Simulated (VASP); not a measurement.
# SmInO: relaxation of cell and atoms with PBE

The system is SmInO.

```xyz
6
Lattice="3.7971 0.0000 0.0000 -1.8985 3.2884 0.0000 0.0000 0.0000 11.3083" Properties=species:S:1:pos:R:3 pbc="T T T"
Sm    0.0000    0.0000    1.1947
Sm    0.0000    0.0000    6.8488
In    1.8985    1.0961    3.8315
In    0.0000    2.1923    9.4856
O     1.8985    1.0961    6.3889
O     0.0000    2.1923    0.7347
```

The cell was generated, and may not be a known phase.

```
Program                : VASP 6.6.1
Task                   : relaxation of cell and atoms
Functional             : PBE
Potentials or basis    : VASP PAW PBE potentials, release 64 (Sm_3, In_d, O), 4f in core
Cutoff                 : 600 eV
k mesh                 : 12 × 12 × 4
Occupations            : gaussian, width 0.1 eV
Spin                   : no spin polarisation
Dipole correction      : no
Further INCAR settings : ALGO = Normal; EDIFF = 1e-07; IBRION = 2; EDIFFG = -0.01; NSW = 100; ISIF = 3
```

- Relaxed volume: 23.20 Å³/atom
- Relaxed cell: a = 3.830 Å, b = 3.830 Å, c = 10.959 Å, α = 90.00°, β = 90.00°, γ = 120.00°
- Space group after relaxing (to 0.1 Å): P6_3mc (No. 186)
- Energy gained by relaxing: 5.1 meV/atom
- Ionic steps: 14
- Pressure after relaxing: 0.0 GPa
- Largest force after relaxing: 0.006 eV/Å
- Band gap on the k mesh: zero (bands 30 and 31 overlap by 2.12 eV)

Forces in eV/Å, atoms in the order of the input:
```
Sm   0.000  0.000  0.003
Sm   0.000  0.000  0.003
In   0.000  0.000 -0.006
In   0.000  0.000 -0.006
O    0.000  0.000  0.003
O    0.000  0.000  0.003
```

The path:
```csv
step,energy change (eV),largest force (eV/Å),pressure (GPa),volume (Å³)
1,0.0000,0.1078,0.62,141.20
2,-0.0117,0.0546,-0.77,143.07
3,-0.0118,0.0536,-0.64,142.88
4,-0.0209,0.0646,-0.42,141.72
5,-0.0269,0.0780,0.00,139.90
6,-0.0270,0.0784,0.05,139.74
7,-0.0281,0.0558,-0.03,139.73
8,-0.0289,0.0399,-0.13,139.71
9,-0.0295,0.0501,0.16,139.12
10,-0.0295,0.0498,0.15,139.13
11,-0.0301,0.0347,0.09,139.18
12,-0.0306,0.0135,-0.04,139.28
13,-0.0306,0.0154,-0.02,139.27
14,-0.0306,0.0063,0.01,139.20
```

Final structure:
```
Sm In O
1.0
     3.82964    0.00000    0.00000
    -1.91482    3.31656    0.00000
     0.00000    0.00000   10.95948
Sm In O
2 2 2
Direct
  0.00000 0.00000 0.10833
  0.00000 0.00000 0.60833
  0.66667 0.33333 0.34057
  0.33333 0.66667 0.84057
  0.66667 0.33333 0.56055
  0.33333 0.66667 0.06055
```

Levels at points of the mesh, in eV from the Fermi level:
```tsv
k point	band 26	band 27	band 28	band 29	band 30	band 31	band 32	band 33	band 34	band 35
(0.00, 0.00, 0.00)	-5.82	-5.35	-4.15	-1.61	1.22	1.73	2.02	2.36	2.36	2.54
(0.50, 0.00, 0.00)	-4.78	-3.93	-3.29	-2.43	-1.68	0.74	0.89	1.19	1.38	1.94
(0.00, 0.00, 0.50)	-5.84	-4.85	-4.85	-0.34	-0.34	1.95	1.95	2.44	2.44	2.44
(0.50, 0.00, 0.50)	-4.79	-3.62	-3.62	-2.07	-2.07	0.79	0.79	1.69	1.69	1.78
```

Wall time 25 min on 1 thread of AMD EPYC 9R45 96-Core Processor (Zen 5) (shared host), peak memory 0.48 GiB.

Caveat: spin-orbit coupling is left out, which moves the levels of the heavy elements; the 4f electrons are frozen in the core, so they carry no moment and show no levels; the run has no spin polarisation. With open d or f shells a metallic result of PBE can be an artefact of self-interaction; +U or a hybrid may open a gap.
